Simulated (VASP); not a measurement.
# Tl3F2 (R-3m) in VASP: a series of runs

Tl3F2 is run at these levels: PBE; tasks: relaxation of cell and atoms, single point.

All numbers are computed with VASP 6.6.1; they aren't measurements. Logs are shortened: lines on timing, memory, paths and dates and some standing lists are left out, and cuts for length are marked.

## 1. The cell of the first run

Symmetry: R-3m, No. 166, trigonal system. Conventional cell: a = 3.677 Å, b = 3.677 Å, c = 30.885 Å, α = 90.00°, β = 90.00°, γ = 120.00°. Within 3.7 Å of Tl (site symmetry -3m) lie 6 F at 2.81 Å and 6 Tl at 3.68 Å. Tl (site symmetry 3m) has 3 F at 2.78 Å and 9 Tl at 3.68 to 3.70 Å within 3.8 Å. F (site symmetry 3m) has 6 Tl at 2.78 to 2.81 Å and 6 F at 3.68 Å within 3.7 Å.

## 2. Relaxation of cell and atoms, PBE

Contents of INCAR:

```
SYSTEM = Tl3F2
PREC = Accurate ; ENCUT = 600
EDIFF = 1E-7 ; ISMEAR = 0
SIGMA = 0.1 ; LREAL = .False.
LASPH = .True. ; NELM = 60
ALGO = Normal ; ISIF = 3
LWAVE = .False. ; LCHARG = .False.
GGA = PE ; IBRION = 2
NSW = 100 ; EDIFFG = -0.01
KPAR = 4
```

Contents of KPOINTS:

```
regular mesh
0
Gamma
  12 12 12
  0 0 0
```

Contents of POSCAR:

```
Tl3F2
1.0
    1.8382660891      1.0613234214     10.2950495783
   -1.8382660891      1.0613234214     10.2950495783
    0.0000000000     -2.1226468427     10.2950495783
Tl F
3 2
Direct
    0.0000000000      0.0000000000      0.0000000000
    0.2157955632      0.2157955632      0.2157955632
    0.7842044368      0.7842044368      0.7842044368
    0.3927364304      0.3927364304      0.3927364304
    0.6072635696      0.6072635696      0.6072635696
```

Potentials or basis: VASP PAW PBE potentials, release 64 (Tl_d, F).

Started as:

```sh
$ cat potpaw_PBE.64/Tl_d/POTCAR potpaw_PBE.64/F/POTCAR > POTCAR
$ mpirun -np 4 vasp_std > vasp.out
```

OUTCAR:

```text
SYSTEM = Tl3F2
   PREC = Accurate
   ENCUT = 600
   EDIFF = 1E-7
   ISMEAR = 0
   LREAL = .False.
   LASPH = .True.
   NELM = 60
   ISIF = 3
   GGA = PE
   IBRION = 2
   NSW = 100
   EDIFFG = -0.01

 ion  position               nearest neighbor table
   1  0.000  0.000  0.000-   5 2.81   4 2.81   5 2.81   5 2.81   4 2.81   4 2.81
   2  0.216  0.216  0.216-   5 2.78   5 2.78   5 2.78   3 3.70   3 3.70   3 3.70
   3  0.784  0.784  0.784-   4 2.78   4 2.78   4 2.78   2 3.70   2 3.70   2 3.70
   4  0.393  0.393  0.393-   3 2.78   3 2.78   3 2.78   1 2.81   1 2.81   1 2.81
   5  0.607  0.607  0.607-   2 2.78   2 2.78   2 2.78   1 2.81   1 2.81   1 2.81

  LATTYP: Found a trigonal (rhomboedric) cell.
 ALAT       =    10.5115971878
 COS(alpha) =     0.9388341061

  Lattice vectors:

 A1 = (   1.8382660891,   1.0613234214,  10.2950495783)
 A2 = (  -1.8382660891,   1.0613234214,  10.2950495783)
 A3 = (   0.0000000000,  -2.1226468427,  10.2950495783)

Analysis of symmetry for initial positions (statically):
=====================================================================
 Subroutine PRICEL returns:
 Original cell was already a primitive cell.

 Routine SETGRP: Setting up the symmetry group for a
 trigonal (rhombohedral) supercell.

 Subroutine GETGRP returns: Found 12 space group operations
 (whereof 12 operations were pure point group operations)
 out of a pool of 12 trial point group operations.

The static configuration has the point symmetry D_3d.

Analysis of symmetry for dynamics (positions and initial velocities):
=====================================================================
 Subroutine PRICEL returns:
 Original cell was already a primitive cell.

 Routine SETGRP: Setting up the symmetry group for a
 trigonal (rhombohedral) supercell.

 Subroutine GETGRP returns: Found 12 space group operations
 (whereof 12 operations were pure point group operations)
 out of a pool of 12 trial point group operations.

The dynamic configuration has the point symmetry D_3d.

 Subroutine INISYM returns: Found 12 space group operations
 (whereof 12 operations are pure point group operations),
 and found     1 'primitive' translations

----------------------------------------------------------------------------------------

                                     Primitive cell

  volume of cell :     120.5135

  direct lattice vectors                    reciprocal lattice vectors
     1.838266089  1.061323421 10.295049578     0.271995443  0.157036642  0.032378021
    -1.838266089  1.061323421 10.295049578    -0.271995443  0.157036642  0.032378021
     0.000000000 -2.122646843 10.295049578     0.000000000 -0.314073285  0.032378021

  length of vectors
    10.511597188 10.511597188 10.511597188     0.315737810  0.315737810  0.315737810

  position of ions in fractional coordinates (direct lattice)
     0.000000000  0.000000000  0.000000000
     0.215795563  0.215795563  0.215795563
     0.784204437  0.784204437  0.784204437
     0.392736430  0.392736430  0.392736430
     0.607263570  0.607263570  0.607263570

  ion indices of the primitive-cell ions
   primitive index   ion index
                 1           1
                 2           2
                 3           3
                 4           4
                 5           5

----------------------------------------------------------------------------------------

 KPOINTS: regular mesh

Automatic generation of k-mesh.
 Grid dimensions read from file:
 generate k-points for:   12   12   12

 Generating k-lattice:

  Cartesian coordinates                     Fractional coordinates (reciprocal lattice)
     0.022666287  0.013086387  0.002698168     0.083333333  0.000000000  0.000000000
    -0.022666287  0.013086387  0.002698168     0.000000000  0.083333333  0.000000000
     0.000000000 -0.026172774  0.002698168     0.000000000  0.000000000  0.083333333

  Length of vectors
     0.026311484  0.026311484  0.026311484

  Shift w.r.t. Gamma in fractional coordinates (k-lattice)
     0.000000000  0.000000000  0.000000000

 Subroutine IBZKPT returns following result:
 ===========================================

 Found    189 irreducible k-points:

 Following reciprocal coordinates:
            Coordinates               Weight
  0.000000  0.000000  0.000000      1.000000
  0.083333  0.000000  0.000000      6.000000
  0.166667  0.000000  0.000000      6.000000
  0.250000 -0.000000 -0.000000      6.000000
  0.333333  0.000000  0.000000      6.000000
  0.416667  0.000000 -0.000000      6.000000
[... 16 lines left out ...]
  0.500000  0.166667  0.000000     12.000000
 -0.416667  0.166667  0.000000     12.000000
 [... further k-points ...]
   k-points           NKPTS =    189   k-points in BZ     NKDIM =    189   number of bands    NBANDS=     31
   number of dos      NEDOS =    301   number of ions     NIONS =      5
   total plane-waves  NPLWV = 592704
   dimension x,y,z NGX =    84 NGY =   84 NGZ =   84
   dimension x,y,z NGXF=   168 NGYF=  168 NGZF=  168
   ions per type =               3   2
   NGX,Y,Z   is equivalent  to a cutoff of  13.29, 13.29, 13.29 a.u.
   NGXF,Y,Z  is equivalent  to a cutoff of  26.57, 26.57, 26.57 a.u.
 SYSTEM =  Tl3F2
   PREC   = accura    normal or accurate (medium, high low for compatibility)
   ISTART =      0    job   : 0-new  1-cont  2-samecut
   ICHARG =      2    charge: 1-file 2-atom 10-const
   ISPIN  =      1    spin polarized calculation?
   LNONCOLLINEAR =      F non collinear calculations
   LSORBIT =      F    spin-orbit coupling
   LASPH  =      T    aspherical Exc in radial PAW
   ENCUT  =  600.0 eV  44.10 Ry    6.64 a.u.  20.99 20.99 20.99*2*pi/ulx,y,z
   NELM   =     60;   NELMIN=  2; NELMDL= -5     # of ELM steps
   EDIFF  = 0.1E-06   stopping-criterion for ELM
   LREAL  =      F    real-space projection
   EDIFFG = -.1E-01   stopping-criterion for IOM
   NSW    =    100    number of steps for IOM
   IBRION =      2    ionic relax: 0-MD 1-quasi-New 2-CG
   NFREE  =      1    steps in history (QN), initial steepest desc. (CG)
   ISIF   =      3    stress and relaxation
   ISYM   =      2    0-nonsym 1-usesym 2-fastsym
   POTIM  = 0.5000    time-step for ionic-motion
   TEBEG  =    0.0;   TEEND  =   0.0 temperature during run
   PSTRESS=    0.0 pullay stress
   NELECT =      53.0000    total number of electrons
   NUPDOWN=      -1.0000    fix difference up-down
   EMIN   =  10.00;   EMAX   =-10.00  energy-range for DOS
   EFERMI =   0.00;   METHOD = LEGACY
   ISMEAR =     0;   SIGMA  =   0.10  broadening in eV -4-tet -1-fermi 0-gaus
   EFERMI_NEDOS =   21; number of points for ismear=-14 and -15
   IALGO  =     38    algorithm
   IMIX   =      4    mixing-type and parameters
     AMIX     =   0.40;   BMIX     =  1.00
     AMIX_MAG =   1.60;   BMIX_MAG =  1.00
  volume/ion in A,a.u.               =      24.10       162.65
  Fermi-wavevector in a.u.,A,eV,Ry     =   1.244958  2.352630 21.087962  1.549921
  Thomas-Fermi vector in A             =   2.379202
   LORBIT       =      0    0 simple, 1 ext, 2 COOP (PROOUT), +10 PAW based schemes
   GGA     = PE    functional components
   LHFCALC =     F    Hartree Fock is set to
   AEXX    =    0.0000 exact exchange contribution
   IVDW    =     0    specifies the selected vdW correction
   LEPSILON=     F    determine dielectric tensor
   LRPA    =     F    only Hartree local field effects (RPA)
 conjugate gradient relaxation of ions
 non-spin polarized calculation
 Gauss-broadening in eV      SIGMA  =   0.10
  energy-cutoff  :      600.00
  volume of cell :      120.51
 maximum number of plane-waves:      4067
   NGX = 41   NGY = 41   NGZ = 41

--------------------------------------- Ionic step        1  -------------------------------------------

 number of electron      52.9999991 magnetization

 Free energy of the ion-electron system (eV)
  ---------------------------------------------------
  ext. energy  EPLUGINS =         0.00000000
  ---------------------------------------------------
  free energy    TOTEN  =       -16.62116980 eV

  energy without entropy =      -16.61269371  energy(sigma->0) =      -16.61693175

------------------------ aborting loop because EDIFF is reached ----------------------------------------

  FORCE on cell =-STRESS in cart. coord.  units (eV):
  Direction    XX          YY          ZZ          XY          YZ          ZX
  --------------------------------------------------------------------------------------
  -------------------------------------------------------------------------------------
  Total       -0.0414331     -0.0414331     -0.0724890      0.0000000     -0.0000000      0.0000000
  in kB       -0.5508361     -0.5508361     -0.9637108      0.0000000     -0.0000000      0.0000000
  external PRESSURE =      -0.6884610 kB  Pullay stress =       0.0000000 kB

 VOLUME and BASIS-vectors are now :
 -----------------------------------------------------------------------------
  energy-cutoff  :      600.00
  volume of cell :      120.51
      direct lattice vectors                 reciprocal lattice vectors
     1.838266089  1.061323421 10.295049578     0.271995443  0.157036642  0.032378021
    -1.838266089  1.061323421 10.295049578    -0.271995443  0.157036642  0.032378021
     0.000000000 -2.122646843 10.295049578     0.000000000 -0.314073285  0.032378021
[... 118 lines left out ...]
 POSITION                                       TOTAL-FORCE (eV/Angst)
 -----------------------------------------------------------------------------------
     -0.00000      0.00000      0.00000        -0.000000     -0.000000     -0.000000
     -0.00000      0.00000      6.64939         0.000000     -0.000000     -0.017482
     -0.00000      0.00000     24.17923        -0.000000      0.000000      0.017482
     -0.00000      0.00000     12.11033        -0.000000      0.000000      0.009557
     -0.00000      0.00000     18.71829         0.000000     -0.000000     -0.009557
 -----------------------------------------------------------------------------------
    total drift:                                0.000000     -0.000000      0.000000

  FREE ENERGIE OF THE ION-ELECTRON SYSTEM (eV)
  ---------------------------------------------------
  free  energy   TOTEN  =       -16.6213951611 eV

  energy  without entropy=      -16.6131282702  energy(sigma->0) =      -16.61726172

--------------------------------------- Ionic step        5  -------------------------------------------

 number of electron      52.9999993 magnetization

 Free energy of the ion-electron system (eV)
  ---------------------------------------------------
  ext. energy  EPLUGINS =         0.00000000
  ---------------------------------------------------
  free energy    TOTEN  =       -16.62157568 eV

  energy without entropy =      -16.61361480  energy(sigma->0) =      -16.61759524

 E-fermi :   4.6596     XC(G=0):  -9.3450

 val. band max:        4.6431280277   @ k =   0.2500   0.2500   0.2500
 cond. band min:       4.6628503168   @ k =  -0.3333   0.5000   0.0833
 fundamental gap:      0.0197222890
 Fermi energy:         4.6595608818

 k-point     1 :       0.0000    0.0000    0.0000
  band No.  band energies     occupation
      1     -18.3338      2.00000
      2     -18.3109      2.00000
      3      -7.1938      2.00000
      4      -7.1534      2.00000
      5      -7.1048      2.00000
      6      -7.1048      2.00000
[... 805 lines left out ...]
     30       6.9452      0.00000
     31       7.9458      0.00000

 [... further k-points ...]

------------------------ aborting loop because EDIFF is reached ----------------------------------------

  FORCE on cell =-STRESS in cart. coord.  units (eV):
  Direction    XX          YY          ZZ          XY          YZ          ZX
  --------------------------------------------------------------------------------------
  -------------------------------------------------------------------------------------
  Total        0.0161818      0.0161818      0.0155995      0.0000000      0.0000000     -0.0000000
  in kB        0.2160604      0.2160604      0.2082852      0.0000000      0.0000000     -0.0000000
  external PRESSURE =       0.2134686 kB  Pullay stress =       0.0000000 kB

 VOLUME and BASIS-vectors are now :
 -----------------------------------------------------------------------------
  energy-cutoff  :      600.00
  volume of cell :      119.99
      direct lattice vectors                 reciprocal lattice vectors
     1.836417677  1.060256240 10.271397539     0.272269215  0.157194705  0.032452578
    -1.836417677  1.060256240 10.271397539    -0.272269215  0.157194705  0.032452578
    -0.000000000 -2.120512481 10.271397539     0.000000000 -0.314389410  0.032452578

 POSITION                                       TOTAL-FORCE (eV/Angst)
 -----------------------------------------------------------------------------------
     -0.00000      0.00000      0.00000        -0.000000     -0.000000     -0.000000
     -0.00000      0.00000      6.64117         0.000000     -0.000000     -0.009675
     -0.00000      0.00000     24.17302        -0.000000      0.000000      0.009675
     -0.00000      0.00000     12.10824        -0.000000      0.000000      0.004665
     -0.00000      0.00000     18.70596         0.000000     -0.000000     -0.004665
 -----------------------------------------------------------------------------------
    total drift:                                0.000000     -0.000000     -0.000000

  FREE ENERGIE OF THE ION-ELECTRON SYSTEM (eV)
  ---------------------------------------------------
  free  energy   TOTEN  =       -16.6215756771 eV

  energy  without entropy=      -16.6136148020  energy(sigma->0) =      -16.61759524

 reached required accuracy - stopping structural energy minimisation
```

Run time: 72 min. Hardware: 4 MPI ranks of Intel Xeon 6975P-C (Granite Rapids), shared host; peak memory 1.7 GiB.

Results:

| Quantity | Value |
| --- | --- |
| Free energy | -16.6216 eV |
| Relaxed volume | 24.00 Å³/atom |
| Relaxed cell | a = 10.488 Å, b = 10.488 Å, c = 10.488 Å, α = 20.17°, β = 20.17°, γ = 20.17° |
| Space group after relaxing (to 0.1 Å) | R-3m (No. 166) |
| Energy gained by relaxing | 0.1 meV/atom |
| Ionic steps | 5 |
| Pressure after relaxing | 0.0 GPa |
| Largest force after relaxing | 0.010 eV/Å |
| Band gap on the k mesh | zero (an odd number of electrons rules out a gap without spin polarisation) |

Forces in eV/Å, atoms in the order of the input:
```
Tl   0.000  0.000  0.000
Tl   0.000  0.000 -0.010
Tl   0.000  0.000  0.010
F    0.000  0.000  0.005
F    0.000  0.000 -0.005
```

The path:
```csv
step,energy change (eV),largest force (eV/Å),pressure (GPa),volume (Å³)
1,0.0000,0.0138,-0.07,120.51
2,-0.0001,0.0162,-0.03,120.33
3,-0.0001,0.0201,0.04,120.08
4,-0.0002,0.0175,0.03,120.06
5,-0.0004,0.0097,0.02,119.99
```

Final structure:
```cif
data_structure
_symmetry_space_group_name_H-M 'P 1'
_symmetry_Int_Tables_number 1
_cell_length_a 10.4880
_cell_length_b 10.4880
_cell_length_c 10.4880
_cell_angle_alpha 20.169
_cell_angle_beta 20.169
_cell_angle_gamma 20.169
_cell_volume 119.99
loop_
_atom_site_label
_atom_site_type_symbol
_atom_site_fract_x
_atom_site_fract_y
_atom_site_fract_z
_atom_site_occupancy
Tl1 Tl 0.00000 0.00000 0.00000 1
Tl2 Tl 0.21552 0.21552 0.21552 1
Tl3 Tl 0.78448 0.78448 0.78448 1
F1 F 0.39294 0.39294 0.39294 1
F2 F 0.60706 0.60706 0.60706 1
```

Levels at points of the mesh, in eV from the Fermi level:
```
           k point  band 22  band 23  band 24  band 25  band 26  band 27  band 28  band 29  band 30  band 31
(0.00, 0.00, 0.00)    -4.27    -4.18    -4.18    -4.02    -3.56     0.70     1.68     6.78     7.10     7.10
(0.50, 0.00, 0.00)    -4.63    -4.49    -4.31    -3.62    -2.74    -1.00     0.10     0.76     3.30     4.29
(0.50, 0.50, 0.00)    -4.50    -4.44    -4.30    -4.19    -2.49    -0.80    -0.51     1.22     3.33     4.26
(0.50, 0.50, 0.50)    -4.27    -4.27    -4.18    -4.18    -2.78    -0.49     3.95     4.46     6.92     6.92
```

Caveat: spin-orbit coupling is left out, which moves the levels of the heavy elements.

(Part 1 of 2 ends here.)

The gap in the log of VASP goes by the Fermi energy; the results here count the filled bands.